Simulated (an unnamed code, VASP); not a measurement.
**FeBi: VASP beside the unnamed code**

File INCAR:

```
SYSTEM = FeBi
PREC = Accurate ; ENCUT = 690
EDIFF = 1E-6 ; ISMEAR = 0
SIGMA = 0.05 ; LREAL = .False.
LASPH = .True. ; NELM = 200
ALGO = Normal ; ISIF = 2
LWAVE = .False. ; LCHARG = .False.
ISPIN = 2 ; MAGMOM = 3.02 0
LORBIT = 11 ; LMAXMIX = 4
GGA = PE ; NBANDS = 26
GGA_COMPAT = .False.
```

File KPOINTS:

```
regular mesh
0
Gamma
  10 10 10
  0 0 0
```

POSCAR

```
FeBi
1.0
    0.0000000000      2.8585584281      2.8585584281
    2.8585584281      0.0000000000      2.8585584281
    2.8585584281      2.8585584281      0.0000000000
Fe Bi
1 1
Direct
    0.5000000000      0.5000000000      0.5000000000
    0.0000000000      0.0000000000      0.0000000000
```

Input for the unnamed code:

```yaml
crystal:
  lattice:
    - [0.0, 2.8585584281, 2.8585584281]
    - [2.8585584281, 0.0, 2.8585584281]
    - [2.8585584281, 2.8585584281, 0.0]
  atoms:
    - { symbol: Fe, position: [0.5, 0.5, 0.5], spin: 3.02 }
    - { symbol: Bi, position: [0.0, 0.0, 0.0] }
basis:
  ecutwfc: 420
  ecutrho_ratio: 4
kpoints:
  mp_grid: { grid: [10, 10, 10] }
hamiltonian:
  xc: pbe
scf:
  occupations: { method: gaussian, width: 0.05 }
output:
  forces: true
  stress: true
  eigenvalues: true
  populations: true
magnetization:
  spin_polarized: true
```

Alike in both runs: task single point; functional PBE; k mesh 10 × 10 × 10; occupations gaussian, width 0.05 eV; collinear spin.

|  | VASP | unnamed code |
| --- | --- | --- |
| version | VASP 6.6.1 | unnamed code |
| potentials or method | VASP PAW PBE potentials, release 64 (Fe_sv, Bi_d) | scalar-relativistic, plane waves, PAW |
| plane-wave cutoff (eV) | 690 | 420 |
| valence electrons in the cell | 31 | 31 |

|  | VASP | unnamed code | unnamed code less VASP |
| --- | --- | --- | --- |
| gap on the k mesh at the Fermi level (eV) | none | none | - |
| pressure (GPa) | -3.8 | -3.4 | +0.38 |
| net moment per atom (μB) | 1.44 | 1.38 | -0.059 |
| size of the moment on the site where the two differ most (μB) | 2.69 | 2.84 | +0.147 |

Site moments also hang on the region over which each program counts them. A gap of «none» marks a metal or a gap that the smearing closes. With one functional, cell and mesh, what is left measures potentials, basis and numerics.

Spin-orbit coupling is off throughout.

Time and hardware:

- unnamed code: 82 s of wall time on 2 threads of an Arm Neoverse V1, started by `dft run input.yaml --threads 2 --pin off --max-ram 2662MiB --backend cpu --events-out ev --progress --plain --runs-dir out`.

Each time is that of a single run on a shared host, so it is rough. A run may also have computed things that aren't shown. The unnamed code was a development build.
